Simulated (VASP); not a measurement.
## Li2O: single point with PBE

Crystal: Li2O.

```xyz
18
Lattice="4.6190 2.3095 -2.3095 2.3095 4.6190 2.3095 4.6190 -2.3095 2.3095" Properties=species:S:1:pos:R:3 pbc="T T T"
Li    5.7129    1.1374    1.2543
Li    8.0693    3.5153    1.0641
Li    5.7904    3.5048   -1.1569
Li    3.5733    3.4155    1.1753
Li    3.5316    1.1612   -1.0651
Li    5.7755    3.3587    3.4289
Li    8.1074    3.4720    3.4100
Li    8.0530    1.1807    1.1188
Li    5.8209    1.1834   -1.1390
Li    3.5145    1.1477    1.1671
Li    5.8017    3.5836    1.0804
Li    5.7756    1.1662    3.5537
O     4.5502   -0.0247    0.0293
O     6.9203    2.2949    0.0281
O     0.0212   -0.0802   -0.0201
O     2.2621    2.3468    0.0779
O     4.6357    4.6532   -0.0672
O     4.6011    2.3086    2.2466
```

This cell differs from its parent crystal: dynamics (nve) at 200 K, volume x 1.0, from the last frame before.

| Item | Value |
| --- | --- |
| Program | VASP 6.6.1 |
| Task | single point |
| Functional | PBE |
| Potentials or basis | VASP PAW PBE potentials, release 64 (Li_sv, O) |
| Cutoff | 520 eV |
| k mesh | 2 × 2 × 2, shifted |
| Occupations | fermi-dirac, width 0.02 eV |
| Spin | no spin polarisation |
| Dipole correction | no |
| Further INCAR settings | LREAL = Auto; ALGO = Normal; EDIFF = 1e-07; NBANDS = 51 |

```json
{
  "Largest force": "0.897 eV/Å",
  "Band gap on the k mesh": "5.67 eV"
}
```

Forces in eV/Å, atoms in the order of the input:
```
Li   0.393  0.168 -0.233
Li   0.038 -0.295  0.385
Li  -0.093 -0.204 -0.206
Li  -0.699  0.360 -0.312
Li  -0.299  0.296 -0.276
Li   0.132  0.371 -0.025
Li  -0.068 -0.170  0.126
Li   0.037 -0.009  0.220
Li  -0.158  0.053  0.019
Li  -0.546 -0.195 -0.069
Li  -0.044 -0.616  0.187
Li   0.203 -0.219 -0.272
O    0.574  0.151 -0.181
O    0.011  0.110 -0.281
O   -0.005  0.610  0.377
O    0.516 -0.366 -0.636
O   -0.171 -0.086  0.512
O    0.178  0.041  0.665
```

Levels at points of the mesh, in eV from the valence-band top:
```tsv
k point	band 32	band 33	band 34	band 35	band 36	band 37	band 38	band 39	band 40	band 41
(0.25, 0.25, 0.25)	-0.57	-0.50	-0.40	-0.13	0.00	5.85	6.10	6.92	7.04	8.14
```

It took 3.2 min on 1 thread of Intel Xeon 8259CL, with other jobs on the host, peak memory 0.26 GiB.

Caveat: the k points lie up to 0.67 Å⁻¹ apart; the atoms stand as in a frame of molecular dynamics; a shifted mesh leaves out Γ, where band edges can lie. A k mesh can miss the band edges.
